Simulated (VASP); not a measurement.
Input of a VASP 6.6.1 run:

INCAR

```
SYSTEM = WSe2
PREC = Accurate ; ENCUT = 520
EDIFF = 1E-6 ; ISMEAR = 0
SIGMA = 0.05 ; LREAL = .False.
LASPH = .True. ; NELM = 80
ALGO = Normal ; ISIF = 2
LWAVE = .False. ; LCHARG = .False.
LDIPOL = .True. ; IDIPOL = 3
DIPOL = 0.5 0.5 0.398 ; GGA = PE
IVDW = 12 ; NBANDS = 35
```

File KPOINTS:

```
regular mesh
0
Gamma
  9 9 1
  0 0 0
```

The input POSCAR:

```
WSe2
1.0
    3.2854928007      0.0000000000      0.0000000000
   -1.6427464003      2.8453202293      0.0000000000
    0.0000000000      0.0000000000     24.2386464730
Se W
4 2
Direct
    0.3333333333      0.6666666667      0.1856539310
    0.3333333333      0.6666666667      0.3246601763
    0.6666666667      1.3333333333      0.4715330639
    0.6666666667      1.3333333333      0.6105393092
    0.6666666667      0.3333333333      0.2551570536
    1.0000000000      1.0000000000      0.5410361865
```

Potentials or basis: VASP PAW PBE potentials, release 64 (Se, W_sv).

The run is started by

```console
$ cat potpaw_PBE.64/Se/POTCAR potpaw_PBE.64/W_sv/POTCAR > POTCAR
$ mpirun -np 1 vasp_std > vasp.out
```

(1) What does it give for the dispersion energy per atom?

(2) Predict the largest force.

(3) Predict the band gap on the k mesh.

Answers

(1) -0.385 eV.

(2) 0.136 eV/Å.

(3) 1.57 eV (least direct gap 1.65 eV).

Caveat: the cell differs from its parent crystal (layers slid over each other); spin-orbit coupling is left out, which moves the levels of the heavy elements.

Cost: the PBE+D3(BJ) single point behind this (6 atoms in its input) took 2 min of wall time on one MPI rank of AMD EPYC 7R13 (Zen 3). The host was shared with other jobs, which can slow a run.
